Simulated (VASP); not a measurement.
# KGeIr in VASP: a series of runs

The runs below take KGeIr through single point, with PBE.

All numbers are computed with VASP 6.6.1; they aren't measurements. Logs are shortened: lines on timing, memory, paths and dates and some standing lists are left out, and cuts for length are marked.

## Step 1: The cell of the first run

The cell holds a sheet with vacuum, 3 atoms: a = 4.738 Å, b = 4.738 Å, c = 28.857 Å, α = 90.00°, β = 90.00°, γ = 90.00°.

## Step 2: Single point, PBE

INCAR

```
PREC = Accurate ; ENCUT = 420
EDIFF = 1E-6 ; ISMEAR = 0
SIGMA = 0.01 ; LREAL = False
LASPH = True ; NELM = 120
ALGO = Normal ; ISIF = 2
LWAVE = False ; LCHARG = True
LDIPOL = True ; IDIPOL = 3
DIPOL = 0.5 0.5 0.296 ; GGA = PE
LELF = True ; LVHAR = True
LVACPOTAV = True ; NBANDS = 27
GGA_COMPAT = False ; NELMDL = -8
```

KPOINTS

```
Automatic mesh
0
Gamma
  8 8 1
```

POSCAR

```
KGeIr
1.0
    4.7378676637      0.0000000000      0.0000000000
    0.0000000000      4.7378676637      0.0000000000
    0.0000000000      0.0000000000     28.8569356000
K Ge Ir
1 1 1
Direct
    0.0000000000      0.0000000000      0.2760250397
    0.5000000000      0.5000000000      0.3437539469
    0.5000000000      0.5000000000      0.2682570916
```

Potentials or basis: VASP PAW PBE potentials, release 64 (K_sv, Ge_d, Ir_sv_GW).

On the command line:

```bash
$ cat potpaw_PBE.64/K_sv/POTCAR potpaw_PBE.64/Ge_d/POTCAR potpaw_PBE.64/Ir_sv_GW/POTCAR > POTCAR
$ mpirun -np 1 vasp_std > vasp.out
```

OUTCAR:

```text
PREC = Accurate
   ENCUT = 420
   EDIFF = 1E-6
   ISMEAR = 0
   LREAL = False
   LASPH = True
   NELM = 120
   ISIF = 2
   GGA = PE
   NELMDL = -8

 ion  position               nearest neighbor table
   1  0.000  0.000  0.276-   3 3.36   3 3.36   3 3.36   3 3.36
   2  0.500  0.500  0.344-   3 2.18
   3  0.500  0.500  0.268-   2 2.18   1 3.36   1 3.36   1 3.36   1 3.36

  LATTYP: Found a simple tetragonal cell.
 ALAT       =     4.7378676637
 C/A-ratio  =     6.0907010597

  Lattice vectors:

 A1 = (   4.7378676637,   0.0000000000,   0.0000000000)
 A2 = (   0.0000000000,   4.7378676637,   0.0000000000)
 A3 = (   0.0000000000,   0.0000000000,  28.8569356000)

Analysis of symmetry for initial positions (statically):
=====================================================================
 Subroutine PRICEL returns:
 Original cell was already a primitive cell.

 Routine SETGRP: Setting up the symmetry group for a
 simple tetragonal supercell.

 Subroutine GETGRP returns: Found  8 space group operations
 (whereof  8 operations were pure point group operations)
 out of a pool of 16 trial point group operations.

The static configuration has the point symmetry C_4v.

Analysis of symmetry for dynamics (positions and initial velocities):
=====================================================================
 Subroutine PRICEL returns:
 Original cell was already a primitive cell.

 Routine SETGRP: Setting up the symmetry group for a
 simple tetragonal supercell.

 Subroutine GETGRP returns: Found  8 space group operations
 (whereof  8 operations were pure point group operations)
 out of a pool of 16 trial point group operations.

The dynamic configuration has the point symmetry C_4v.

 Subroutine INISYM returns: Found  8 space group operations
 (whereof  8 operations are pure point group operations),
 and found     1 'primitive' translations

----------------------------------------------------------------------------------------

                                     Primitive cell

  volume of cell :     647.7629

  direct lattice vectors                    reciprocal lattice vectors
     4.737867664  0.000000000  0.000000000     0.211065414  0.000000000  0.000000000
     0.000000000  4.737867664  0.000000000     0.000000000  0.211065414  0.000000000
     0.000000000  0.000000000 28.856935600     0.000000000  0.000000000  0.034653714

  length of vectors
     4.737867664  4.737867664 28.856935600     0.211065414  0.211065414  0.034653714

  position of ions in fractional coordinates (direct lattice)
     0.000000000  0.000000000  0.276025040
     0.500000000  0.500000000  0.343753947
     0.500000000  0.500000000  0.268257092

  ion indices of the primitive-cell ions
   primitive index   ion index
                 1           1
                 2           2
                 3           3

----------------------------------------------------------------------------------------

 KPOINTS: Automatic mesh

Automatic generation of k-mesh.
 Grid dimensions read from file:
 generate k-points for:    8    8    1

 Generating k-lattice:

  Cartesian coordinates                     Fractional coordinates (reciprocal lattice)
     0.026383177  0.000000000  0.000000000     0.125000000  0.000000000  0.000000000
     0.000000000  0.026383177  0.000000000     0.000000000  0.125000000  0.000000000
     0.000000000  0.000000000  0.034653714     0.000000000  0.000000000  1.000000000

  Length of vectors
     0.026383177  0.026383177  0.034653714

  Shift w.r.t. Gamma in fractional coordinates (k-lattice)
     0.000000000  0.000000000  0.000000000

 Subroutine IBZKPT returns following result:
 ===========================================

 Found     15 irreducible k-points:

 Following reciprocal coordinates:
            Coordinates               Weight
  0.000000  0.000000  0.000000      1.000000
  0.125000  0.000000  0.000000      4.000000
  0.250000  0.000000  0.000000      4.000000
  0.375000  0.000000  0.000000      4.000000
  0.500000  0.000000  0.000000      2.000000
  0.125000  0.125000  0.000000      4.000000
  0.250000  0.125000  0.000000      8.000000
  0.375000  0.125000  0.000000      8.000000
  0.500000  0.125000  0.000000      4.000000
  0.250000  0.250000  0.000000      4.000000
  0.375000  0.250000  0.000000      8.000000
  0.500000  0.250000  0.000000      4.000000
  0.375000  0.375000  0.000000      4.000000
  0.500000  0.375000  0.000000      4.000000
  0.500000  0.500000  0.000000      1.000000
   k-points           NKPTS =     15   k-points in BZ     NKDIM =     15   number of bands    NBANDS=     27
   number of dos      NEDOS =    301   number of ions     NIONS =      3
   total plane-waves  NPLWV = 200704
   dimension x,y,z NGX =    32 NGY =   32 NGZ =  196
   dimension x,y,z NGXF=    64 NGYF=   64 NGZF=  392
   ions per type =               1   1   1
   NGX,Y,Z   is equivalent  to a cutoff of  11.23, 11.23, 11.29 a.u.
   NGXF,Y,Z  is equivalent  to a cutoff of  22.46, 22.46, 22.58 a.u.
 SYSTEM =  unknown system
   PREC   = accura    normal or accurate (medium, high low for compatibility)
   ISTART =      0    job   : 0-new  1-cont  2-samecut
   ICHARG =      2    charge: 1-file 2-atom 10-const
   ISPIN  =      1    spin polarized calculation?
   LNONCOLLINEAR =      F non collinear calculations
   LSORBIT =      F    spin-orbit coupling
   LASPH  =      T    aspherical Exc in radial PAW
   ENCUT  =  420.0 eV  30.87 Ry    5.56 a.u.   7.92  7.92 48.22*2*pi/ulx,y,z
   NELM   =    120;   NELMIN=  2; NELMDL= -8     # of ELM steps
   EDIFF  = 0.1E-05   stopping-criterion for ELM
   LREAL  =      F    real-space projection
   EDIFFG = 0.1E-04   stopping-criterion for IOM
   NSW    =      0    number of steps for IOM
   IBRION =     -1    ionic relax: 0-MD 1-quasi-New 2-CG
   NFREE  =      0    steps in history (QN), initial steepest desc. (CG)
   ISIF   =      2    stress and relaxation
   ISYM   =      2    0-nonsym 1-usesym 2-fastsym
   POTIM  = 0.5000    time-step for ionic-motion
   TEBEG  =    0.0;   TEEND  =   0.0 temperature during run
   PSTRESS=    0.0 pullay stress
   NELECT =      40.0000    total number of electrons
   NUPDOWN=      -1.0000    fix difference up-down
   EMIN   =  10.00;   EMAX   =-10.00  energy-range for DOS
   EFERMI =   0.00;   METHOD = LEGACY
   ISMEAR =     0;   SIGMA  =   0.01  broadening in eV -4-tet -1-fermi 0-gaus
   EFERMI_NEDOS =   21; number of points for ismear=-14 and -15
   IALGO  =     38    algorithm
   IMIX   =      4    mixing-type and parameters
     AMIX     =   0.40;   BMIX     =  1.00
     AMIX_MAG =   1.60;   BMIX_MAG =  1.00
  volume/ion in A,a.u.               =     215.92      1457.11
  Fermi-wavevector in a.u.,A,eV,Ry     =   0.647077  1.222799  5.696882  0.418709
  Thomas-Fermi vector in A             =   1.715268
   LORBIT       =      0    0 simple, 1 ext, 2 COOP (PROOUT), +10 PAW based schemes
   GGA     = PE    functional components
   LHFCALC =     F    Hartree Fock is set to
   AEXX    =    0.0000 exact exchange contribution
   IVDW    =     0    specifies the selected vdW correction
   LEPSILON=     F    determine dielectric tensor
   LRPA    =     F    only Hartree local field effects (RPA)
 non-spin polarized calculation
 Gauss-broadening in eV      SIGMA  =   0.01
  energy-cutoff  :      420.00
  volume of cell :      647.76
 maximum number of plane-waves:     12714
 NGX is ok and might be reduce to    32

 dipolmoment           0.000000      0.000000     -0.464315 electrons x Angstroem

 number of electron      40.0000017 magnetization

 dipolmoment           0.000000      0.000000      0.046868 electrons x Angstroem

 Free energy of the ion-electron system (eV)
  ---------------------------------------------------
  ext. energy  EPLUGINS =         0.00000000
  ---------------------------------------------------
  free energy    TOTEN  =       -11.67861777 eV

  energy without entropy =      -11.67861777  energy(sigma->0) =      -11.67861777

 E-fermi :  -2.7967     XC(G=0):  -1.7318

 val. band max:       -2.8752713982   @ k =   0.5000   0.5000   0.0000
 cond. band min:      -2.7376222142   @ k =   0.5000   0.0000   0.0000
 fundamental gap:      0.1376491840
 Fermi energy:        -2.7966815783

 k-point     1 :       0.0000    0.0000    0.0000
  band No.  band energies     occupation
      1     -93.2984      2.00000
      2     -50.8683      2.00000
      3     -49.9483      2.00000
      4     -49.9483      2.00000
      5     -32.7296      2.00000
      6     -27.3210      2.00000
[... 19 lines left out ...]
     26       1.0306      0.00000
     27       1.3239      0.00000

 k-point     2 :       0.1250    0.0000    0.0000
  band No.  band energies     occupation
      1     -93.2984      2.00000
      2     -50.8683      2.00000
      3     -49.9483      2.00000
      4     -49.9483      2.00000
      5     -32.7294      2.00000
      6     -27.3210      2.00000
[... 19 lines left out ...]
     26       1.1530      0.00000
     27       1.4267      0.00000

 k-point     3 :       0.2500    0.0000    0.0000
  band No.  band energies     occupation
      1     -93.2984      2.00000
      2     -50.8683      2.00000
      3     -49.9485      2.00000
      4     -49.9482      2.00000
      5     -32.7288      2.00000
      6     -27.3210      2.00000
[... 19 lines left out ...]
     26       1.2898      0.00000
     27       1.4291      0.00000

 k-point     4 :       0.3750    0.0000    0.0000
  band No.  band energies     occupation
      1     -93.2984      2.00000
      2     -50.8683      2.00000
      3     -49.9486      2.00000
      4     -49.9483      2.00000
      5     -32.7282      2.00000
      6     -27.3211      2.00000
[... 19 lines left out ...]
     26       1.6051      0.00000
     27       1.8347      0.00000

 k-point     5 :       0.5000    0.0000    0.0000
  band No.  band energies     occupation
      1     -93.2984      2.00000
      2     -50.8683      2.00000
      3     -49.9487      2.00000
      4     -49.9483      2.00000
      5     -32.7279      2.00000
      6     -27.3211      2.00000
[... 19 lines left out ...]
     26       2.0332      0.00000
     27       2.2840      0.00000

 k-point     6 :       0.1250    0.1250    0.0000
  band No.  band energies     occupation
      1     -93.2984      2.00000
      2     -50.8683      2.00000
      3     -49.9484      2.00000
      4     -49.9483      2.00000
      5     -32.7292      2.00000
      6     -27.3210      2.00000
[... 174 lines left out ...]
      1     -93.2984      2.00000
      2     -50.8683      2.00000
      3     -49.9487      2.00000
      4     -49.9485      2.00000
      5     -32.7275      2.00000
      6     -27.3212      2.00000
[... 19 lines left out ...]
     26       1.8397      0.00000
     27       2.3903      0.00000

 k-point    13 :       0.3750    0.3750    0.0000
  band No.  band energies     occupation
      1     -93.2984      2.00000
      2     -50.8683      2.00000
      3     -49.9486      2.00000
      4     -49.9486      2.00000
      5     -32.7273      2.00000
      6     -27.3212      2.00000
[... 19 lines left out ...]
     26       1.6491      0.00000
     27       2.2962      0.00000

 k-point    14 :       0.5000    0.3750    0.0000
  band No.  band energies     occupation
      1     -93.2984      2.00000
      2     -50.8683      2.00000
      3     -49.9487      2.00000
      4     -49.9487      2.00000
      5     -32.7272      2.00000
      6     -27.3212      2.00000
[... 19 lines left out ...]
     26       1.4706      0.00000
     27       2.5511      0.00000

 k-point    15 :       0.5000    0.5000    0.0000
  band No.  band energies     occupation
      1     -93.2984      2.00000
      2     -50.8683      2.00000
      3     -49.9487      2.00000
      4     -49.9487      2.00000
      5     -32.7271      2.00000
      6     -27.3212      2.00000
[... 19 lines left out ...]
     26       1.2764      0.00000
     27       2.5826      0.00000

------------------------ aborting loop because EDIFF is reached ----------------------------------------

 vacuum level on the upper side and lower side of the slab       (xc-potential included)         0.010        -0.221

  FORCE on cell =-STRESS in cart. coord.  units (eV):
  Direction    XX          YY          ZZ          XY          YZ          ZX
  --------------------------------------------------------------------------------------
  -------------------------------------------------------------------------------------
  Total       -0.3105714     -0.3105714     -0.2749932      0.0000000      0.0000000      0.0000000
  in kB       -0.7681676     -0.7681676     -0.6801685      0.0000000      0.0000000      0.0000000
  external PRESSURE =      -0.7388346 kB  Pullay stress =       0.0000000 kB

 VOLUME and BASIS-vectors are now :
 -----------------------------------------------------------------------------
  energy-cutoff  :      420.00
  volume of cell :      647.76
      direct lattice vectors                 reciprocal lattice vectors
     4.737867664  0.000000000  0.000000000     0.211065414  0.000000000  0.000000000
     0.000000000  4.737867664  0.000000000     0.000000000  0.211065414  0.000000000
     0.000000000  0.000000000 28.856935600     0.000000000  0.000000000  0.034653714

 POSITION                                       TOTAL-FORCE (eV/Angst)
 -----------------------------------------------------------------------------------
      0.00000      0.00000      7.96524         0.000000     -0.000000      0.000314
      2.36893      2.36893      9.91969         0.000000     -0.000000     -0.001683
      2.36893      2.36893      7.74108         0.000000      0.000000      0.001369
 -----------------------------------------------------------------------------------
    total drift:                                0.000000      0.000000      0.001664

  FREE ENERGIE OF THE ION-ELECTRON SYSTEM (eV)
  ---------------------------------------------------
  free  energy   TOTEN  =       -11.6786177679 eV

  energy  without entropy=      -11.6786177679  energy(sigma->0) =      -11.67861777

 vacuum level on the upper side and lower side of the slab         1.033         0.656
```

It took 5.7 min on 1 thread of AMD EPYC 7R13 (Zen 3), shared host; peak memory 0.6 GiB.

Results:

```yaml
Free_energy: -11.6786 eV
Band_gap_on_the_k_mesh: 0.14 eV (least direct gap 0.20 eV)
Ionisation_potential_of_the_upper_face: 3.91 eV
```

Caveat: spin-orbit coupling is left out, which moves the levels of the heavy elements.

## Step 3: Single point, PBE

This run uses another cell than the first one.

INCAR

```
SYSTEM = KGeIr
PREC     = Accurate       ! precision mode
ENCUT    = 410            ! plane-wave cutoff, eV
EDIFF    = 1E-6           ! SCF threshold, eV
ISMEAR   = 0              ! smearing method
SIGMA    = 0.1            ! smearing width, eV
LREAL    = .False.        ! projectors in reciprocal space
LASPH    = .True.         ! aspherical terms in the spheres
NELM     = 120            ! most SCF steps
ALGO     = Normal         ! electronic algorithm
ISIF     = 2              ! what is computed and relaxed
LWAVE    = .False.        ! write WAVECAR
LCHARG   = .False.        ! write CHGCAR
LDIPOL   = .True.       
IDIPOL   = 3            
DIPOL    = 0.5 0.5 0.502
GGA      = PE             ! functional
NBANDS   = 23             ! bands
GGA_COMPAT= .False.      
NELMDL   = -8
```

KPOINTS

```
regular mesh
0
Gamma
  4 4 1
  0 0 0
```

POSCAR

```
KGeIr
1.0
    4.9424403200      0.0000000000      0.0000000000
    0.0000000000      4.9424403200      0.0000000000
    0.0000000000      0.0000000000     17.0000000000
K Ge Ir
1 1 1
Direct
    0.0000000000      0.0000000000      0.5074117600
    0.5000000000      0.5000000000      0.5743667000
    0.5000000000      0.5000000000      0.4256333000
```

Potentials or basis: VASP PAW PBE potentials, release 64 (K_sv, Ge_d, Ir).

On the command line:

```bash
$ cat potpaw_PBE.64/K_sv/POTCAR potpaw_PBE.64/Ge_d/POTCAR potpaw_PBE.64/Ir/POTCAR > POTCAR
$ mpirun -np 1 vasp_std > vasp.out
```

It took 88 s on 1 thread of Intel Xeon 8481C, shared host; peak memory 0.4 GiB.

Results (log left out):

| Item | Value |
| --- | --- |
| Free energy | -9.8723 eV |
| Largest force | 4.130 eV/Å |
| Band gap on the k mesh | zero (bands 16 and 17 overlap by 0.04 eV) |

Forces on the atoms (eV/Å):
```
K    0.000  0.000 -0.585
Ge   0.000  0.000 -3.545
Ir   0.000  0.000  4.130
```

Levels at points of the mesh, in eV from the Fermi level:
```csv
k point,band 14,band 15,band 16,band 17,band 18,band 19
"(0.00, 0.00, 0.00)",-1.12,-0.40,-0.13,1.02,1.02,1.30
"(0.50, 0.00, 0.00)",-0.76,-0.18,-0.07,-0.04,1.06,1.82
"(0.50, 0.50, 0.00)",-0.34,-0.22,0.01,0.19,0.19,2.19
```

Caveat: spin-orbit coupling is left out, which moves the levels of the heavy elements.

The gap in the log of VASP goes by the Fermi energy; the results here count the filled bands.